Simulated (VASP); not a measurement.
# B (Im-3m) in VASP: single point with PBE

Aim: the single point of B with PBE.

Everything below comes from runs of VASP 6.6.1. Logs are shortened: lines on timing, memory, paths and dates and some standing lists are left out, and cuts for length are marked.

**1. The cell of the first run**

It takes space group Im-3m (No. 229, cubic). Conventional cell: a = 2.307 Å, b = 2.307 Å, c = 2.307 Å, α = 90.00°, β = 90.00°, γ = 90.00°. Within 2.6 Å of B (site symmetry m-3m) lie 14 B at 2.00 to 2.31 Å.

**2. Single point, PBE**

Contents of INCAR:

```
ALGO = Normal ; EDIFF = 1E-7
ENCUT = 520 ; GGA = PE
ISIF = 2 ; ISMEAR = -1
LASPH = T ; LCHARG = F
LREAL = F ; LWAVE = F
NBANDS = 8 ; NELM = 80
PREC = Accurate ; SIGMA = 0.08
```

Contents of KPOINTS:

```
k-points
0
Gamma
  18 18 18
```

Contents of POSCAR:

```
B
1.0
   -1.1537136733      1.1537136733      1.1537136733
    1.1537136733     -1.1537136733      1.1537136733
    1.1537136733      1.1537136733     -1.1537136733
B
1
Direct
    0.0000000000      0.0000000000      0.0000000000
```

Potentials or basis: VASP PAW PBE potentials, release 64 (B).

On the command line:

```bash
> cat potpaw_PBE.64/B/POTCAR > POTCAR
> mpirun -np 1 vasp_std > vasp.out
```

OUTCAR:

```text
EDIFF = 1E-7
   ENCUT = 520
   GGA = PE
   ISIF = 2
   ISMEAR = -1
   LASPH = T
   LREAL = F
   NELM = 80
   PREC = Accurate

 ion  position               nearest neighbor table
   1  0.000  0.000  0.000-

  LATTYP: Found a body centered cubic cell.
 ALAT       =     2.3074273466

  Lattice vectors:

 A1 = (  -1.1537136733,   1.1537136733,   1.1537136733)
 A2 = (   1.1537136733,  -1.1537136733,   1.1537136733)
 A3 = (   1.1537136733,   1.1537136733,  -1.1537136733)

Analysis of symmetry for initial positions (statically):
=====================================================================
 Subroutine PRICEL returns:
 Original cell was already a primitive cell.

 Routine SETGRP: Setting up the symmetry group for a
 body centered cubic supercell.

 Subroutine GETGRP returns: Found 48 space group operations
 (whereof 48 operations were pure point group operations)
 out of a pool of 48 trial point group operations.

The static configuration has the point symmetry O_h .

Analysis of symmetry for dynamics (positions and initial velocities):
=====================================================================
 Subroutine PRICEL returns:
 Original cell was already a primitive cell.

 Routine SETGRP: Setting up the symmetry group for a
 body centered cubic supercell.

 Subroutine GETGRP returns: Found 48 space group operations
 (whereof 48 operations were pure point group operations)
 out of a pool of 48 trial point group operations.

The dynamic configuration has the point symmetry O_h .

 Subroutine INISYM returns: Found 48 space group operations
 (whereof 48 operations are pure point group operations),
 and found     1 'primitive' translations

----------------------------------------------------------------------------------------

                                     Primitive cell

  volume of cell :       6.1426

  direct lattice vectors                    reciprocal lattice vectors
    -1.153713673  1.153713673  1.153713673     0.000000000  0.433383093  0.433383093
     1.153713673 -1.153713673  1.153713673     0.433383093  0.000000000  0.433383093
     1.153713673  1.153713673 -1.153713673     0.433383093  0.433383093  0.000000000

  length of vectors
     1.998290700  1.998290700  1.998290700     0.612896248  0.612896248  0.612896248

  position of ions in fractional coordinates (direct lattice)
     0.000000000  0.000000000  0.000000000

  ion indices of the primitive-cell ions
   primitive index   ion index
                 1           1

----------------------------------------------------------------------------------------

 KPOINTS: k-points

Automatic generation of k-mesh.
 Grid dimensions read from file:
 generate k-points for:   18   18   18

 Generating k-lattice:

  Cartesian coordinates                     Fractional coordinates (reciprocal lattice)
     0.000000000  0.024076838  0.024076838     0.055555556  0.000000000  0.000000000
     0.024076838  0.000000000  0.024076838     0.000000000  0.055555556  0.000000000
     0.024076838  0.024076838  0.000000000     0.000000000  0.000000000  0.055555556

  Length of vectors
     0.034049792  0.034049792  0.034049792

  Shift w.r.t. Gamma in fractional coordinates (k-lattice)
     0.000000000  0.000000000  0.000000000

 Subroutine IBZKPT returns following result:
 ===========================================

 Found    195 irreducible k-points:

 Following reciprocal coordinates:
            Coordinates               Weight
  0.000000  0.000000  0.000000      1.000000
  0.055556  0.000000  0.000000     12.000000
  0.111111  0.000000  0.000000     12.000000
  0.166667  0.000000  0.000000     12.000000
  0.222222  0.000000  0.000000     12.000000
  0.277778  0.000000  0.000000     12.000000
[... 16 lines left out ...]
  0.333333  0.111111 -0.000000     48.000000
  0.388889  0.111111  0.000000     48.000000
 [... further k-points ...]
   k-points           NKPTS =    195   k-points in BZ     NKDIM =    195   number of bands    NBANDS=      8
   number of dos      NEDOS =    301   number of ions     NIONS =      1
   total plane-waves  NPLWV =   4096
   dimension x,y,z NGX =    16 NGY =   16 NGZ =   16
   dimension x,y,z NGXF=    32 NGYF=   32 NGZF=   32
   ions per type =               1
   NGX,Y,Z   is equivalent  to a cutoff of  13.31, 13.31, 13.31 a.u.
   NGXF,Y,Z  is equivalent  to a cutoff of  26.62, 26.62, 26.62 a.u.
 SYSTEM =  unknown system
   PREC   = accura    normal or accurate (medium, high low for compatibility)
   ISTART =      0    job   : 0-new  1-cont  2-samecut
   ICHARG =      2    charge: 1-file 2-atom 10-const
   ISPIN  =      1    spin polarized calculation?
   LNONCOLLINEAR =      F non collinear calculations
   LSORBIT =      F    spin-orbit coupling
   LASPH  =      T    aspherical Exc in radial PAW
   ENCUT  =  520.0 eV  38.22 Ry    6.18 a.u.   3.72  3.72  3.72*2*pi/ulx,y,z
   NELM   =     80;   NELMIN=  2; NELMDL= -5     # of ELM steps
   EDIFF  = 0.1E-06   stopping-criterion for ELM
   LREAL  =      F    real-space projection
   EDIFFG = 0.1E-05   stopping-criterion for IOM
   NSW    =      0    number of steps for IOM
   IBRION =     -1    ionic relax: 0-MD 1-quasi-New 2-CG
   NFREE  =      0    steps in history (QN), initial steepest desc. (CG)
   ISIF   =      2    stress and relaxation
   ISYM   =      2    0-nonsym 1-usesym 2-fastsym
   POTIM  = 0.5000    time-step for ionic-motion
   TEBEG  =    0.0;   TEEND  =   0.0 temperature during run
   PSTRESS=    0.0 pullay stress
   NELECT =       3.0000    total number of electrons
   NUPDOWN=      -1.0000    fix difference up-down
   EMIN   =  10.00;   EMAX   =-10.00  energy-range for DOS
   EFERMI =   0.00;   METHOD = LEGACY
   ISMEAR =    -1;   SIGMA  =   0.08  broadening in eV -4-tet -1-fermi 0-gaus
   EFERMI_NEDOS =   21; number of points for ismear=-14 and -15
   IALGO  =     38    algorithm
   IMIX   =      4    mixing-type and parameters
     AMIX     =   0.40;   BMIX     =  1.00
     AMIX_MAG =   1.60;   BMIX_MAG =  1.00
  volume/ion in A,a.u.               =       6.14        41.45
  Fermi-wavevector in a.u.,A,eV,Ry     =   1.289230  2.436292 22.614449  1.662115
  Thomas-Fermi vector in A             =   2.421136
   LORBIT       =      0    0 simple, 1 ext, 2 COOP (PROOUT), +10 PAW based schemes
   GGA     = PE    functional components
   LHFCALC =     F    Hartree Fock is set to
   AEXX    =    0.0000 exact exchange contribution
   IVDW    =     0    specifies the selected vdW correction
   LEPSILON=     F    determine dielectric tensor
   LRPA    =     F    only Hartree local field effects (RPA)
 non-spin polarized calculation
  energy-cutoff  :      520.00
  volume of cell :        6.14
 maximum number of plane-waves:       177
   NGX =  7   NGY =  7   NGZ =  7

 number of electron       3.0000000 magnetization

 Free energy of the ion-electron system (eV)
  ---------------------------------------------------
  ext. energy  EPLUGINS =         0.00000000
  ---------------------------------------------------
  free energy    TOTEN  =        -4.99416838 eV

  energy without entropy =       -4.98933968  energy(sigma->0) =       -4.99175403

 E-fermi :  10.0107     XC(G=0): -12.8573

 val. band max:        9.9956959308   @ k =  -0.4444   0.5000   0.3889
 cond. band min:      10.0601057546   @ k =  -0.3889   0.3889   0.1667
 fundamental gap:      0.0644098238
 Fermi energy:        10.0107298645

 k-point     1 :       0.0000    0.0000    0.0000
  band No.  band energies     occupation
      1      -8.6451      2.00000
      2      25.5302      0.00000
      3      25.5302      0.00000
      4      25.5302      0.00000
      5      43.7920      0.00000
      6      43.7920      0.00000
      7      43.7920      0.00000
      8      47.6251      0.00000

 k-point     2 :       0.0556    0.0000    0.0000
  band No.  band energies     occupation
      1      -8.5054      2.00000
      2      25.0725      0.00000
      3      25.1853      0.00000
      4      25.4452      0.00000
      5      42.4274      0.00000
      6      42.5190      0.00000
      7      44.4662      0.00000
      8      46.0261      0.00000

 k-point     3 :       0.1111    0.0000    0.0000
  band No.  band energies     occupation
      1      -8.0862      2.00000
      2      23.6817      0.00000
      3      24.2918      0.00000
      4      25.1972      0.00000
      5      39.6624      0.00000
      6      40.3427      0.00000
      7      45.2015      0.00000
      8      46.3469      0.00000

 k-point     4 :       0.1667    0.0000    0.0000
  band No.  band energies     occupation
      1      -7.3883      2.00000
      2      21.4158      0.00000
      3      23.1283      0.00000
      4      24.8098      0.00000
      5      37.5917      0.00000
      6      38.2472      0.00000
      7      44.6020      0.00000
      8      47.8396      0.00000

 k-point     5 :       0.2222    0.0000    0.0000
  band No.  band energies     occupation
      1      -6.4137      2.00000
      2      18.5334      0.00000
      3      21.9266      0.00000
      4      24.3292      0.00000
      5      36.3807      0.00000
      6      36.4159      0.00000
      7      44.5978      0.00000
      8      49.6380      0.00000
[... 177 lines left out ...]
 k-point    22 :       0.2778    0.1111    0.0000
  band No.  band energies     occupation
      1      -3.2430      2.00000
      2      12.5072      0.00000
      3      18.1994      0.00000
      4      21.9693      0.00000
      5      35.6260      0.00000
      6      36.3277      0.00000
      7      46.1166      0.00000
      8      52.8026      0.00000

 k-point    23 :       0.3333    0.1111   -0.0000
  band No.  band energies     occupation
      1      -1.5167      2.00000
      2       9.5297      1.99512
      3      17.5469      0.00000
      4      21.4844      0.00000
      5      35.1443      0.00000
      6      36.5492      0.00000
      7      47.1532      0.00000
      8      51.5176      0.00000

 k-point    24 :       0.3889    0.1111    0.0000
  band No.  band energies     occupation
      1       0.2817      2.00000
      2       6.9535      2.00000
      3      17.1495      0.00000
      4      21.1773      0.00000
      5      34.8329      0.00000
      6      36.7805      0.00000
      7      48.2649      0.00000
      8      50.3550      0.00000

 [... further k-points ...]
[... 5 lines left out ...]
  --------------------------------------------------------------------------------------
  -------------------------------------------------------------------------------------
  Total       -0.0023029     -0.0023029     -0.0023029     -0.0000000      0.0000000     -0.0000000
  in kB       -0.6006571     -0.6006571     -0.6006571     -0.0000000      0.0000000     -0.0000000
  external PRESSURE =      -0.6006571 kB  Pullay stress =       0.0000000 kB

 VOLUME and BASIS-vectors are now :
 -----------------------------------------------------------------------------
  energy-cutoff  :      520.00
  volume of cell :        6.14
      direct lattice vectors                 reciprocal lattice vectors
    -1.153713673  1.153713673  1.153713673     0.000000000  0.433383093  0.433383093
     1.153713673 -1.153713673  1.153713673     0.433383093  0.000000000  0.433383093
     1.153713673  1.153713673 -1.153713673     0.433383093  0.433383093  0.000000000

 POSITION                                       TOTAL-FORCE (eV/Angst)
 -----------------------------------------------------------------------------------
      0.00000      0.00000      0.00000         0.000000     -0.000000      0.000000
 -----------------------------------------------------------------------------------
    total drift:                               -0.000000      0.000000     -0.000000

  FREE ENERGIE OF THE ION-ELECTRON SYSTEM (eV)
  ---------------------------------------------------
  free  energy   TOTEN  =        -4.9941683831 eV

  energy  without entropy=       -4.9893396751  energy(sigma->0) =       -4.99175403
```

Wall time 6.4 s (1 thread of AMD EPYC 7R13 (Zen 3), shared host); peak memory 0.08 GiB.

What came out:

```
Free energy : -4.9942 eV
Pressure    : -0.1 GPa
```

Levels at points of the mesh, in eV from the Fermi level:
| k point | band 1 | band 2 | band 3 | band 4 | band 5 | band 6 |
| --- | --- | --- | --- | --- | --- | --- |
| (0.00, 0.00, 0.00) | -18.66 | 15.52 | 15.52 | 15.52 | 33.78 | 33.78 |
| (0.50, 0.00, 0.00) | -9.16 | -4.63 | 8.69 | 12.62 | 22.16 | 25.68 |
| (0.50, 0.50, 0.50) | 0.39 | 0.39 | 0.39 | 10.21 | 10.21 | 11.35 |
